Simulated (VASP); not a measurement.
Set up this calculation in VASP 6.6.1, as the native input.

| Quantity | Value |
| --- | --- |
| Task | relaxation of cell and atoms |
| Functional | PBE |
| Potentials or basis | VASP PAW PBE potentials, release 64 (Sn_d, Ge_d, Se) |
| Cutoff | 500 eV |
| k mesh | 3 × 3 × 3 |
| Occupations | gaussian, width 0.15 eV |
| Spin | no spin polarisation |
| Dipole correction | no |
| Further INCAR settings | ALGO = Normal; EDIFF = 1e-07; IBRION = 2; EDIFFG = -0.08; NSW = 36; ISIF = 3 |

The structure of SnGeSe3 lies in POSCAR:

```
SnGeSe3
1.0
    3.2554604100      1.8795409400      4.4079816600
   -3.2554604100      1.8795409400      4.4079816600
    0.0000000000     -3.7590818900      4.4079816600
Sn Ge Se
1 1 3
Direct
    0.0000000000      0.0000000000      0.0000000000
    0.5000000000      0.5000000000      0.5000000000
    0.5000000000      0.5000000000      0.0000000000
    0.0000000000      0.5000000000      0.5000000000
    0.5000000000      0.0000000000      0.5000000000
```

The cell was generated, and may not be a known phase.

These files were run (other wordings do the same):

INCAR

```
PREC = Accurate
ENCUT = 500
EDIFF = 1E-7
ISMEAR = 0
SIGMA = 0.15
LREAL = F
LASPH = T
NELM = 120
ALGO = Normal
ISIF = 3
LWAVE = F
LCHARG = F
GGA = PE
IBRION = 2
NSW = 36
EDIFFG = -0.08
GGA_COMPAT = F
NELMIN = 4
```

KPOINTS

```
Automatic mesh
0
Gamma
  3 3 3
```

Potentials or basis: VASP PAW PBE potentials, release 64 (Sn_d, Ge_d, Se).

Run with:

```console
$ cat potpaw_PBE.64/Sn_d/POTCAR potpaw_PBE.64/Ge_d/POTCAR potpaw_PBE.64/Se/POTCAR > POTCAR
$ mpirun -np 1 vasp_std > vasp.out
```

It gave:

```
Relaxed volume                        : 27.33 Å³/atom
Relaxed cell                          : a = 5.419 Å, b = 5.419 Å, c = 5.419 Å, α = 70.40°, β = 70.40°, γ = 70.40°
Space group after relaxing (to 0.1 Å) : R-3m (No. 166)
Energy gained by relaxing             : 92.2 meV/atom
Ionic steps                           : 5
Pressure after relaxing               : 0.1 GPa
Band gap on the k mesh                : zero (bands 23 and 24 overlap by 1.23 eV)
```

Caveat: the k points lie up to 0.42 Å⁻¹ apart in the final cell, too coarse for converged energies and pressures of a metal; the volume moved by over 15 % at a fixed basis, so the end points are rough; spin-orbit coupling is left out, which moves the levels of the heavy elements.

Wall time 3.6 min on 1 thread of Intel(R) Xeon(R) Processor (Emerald Rapids) (shared host), peak memory 0.28 GiB.
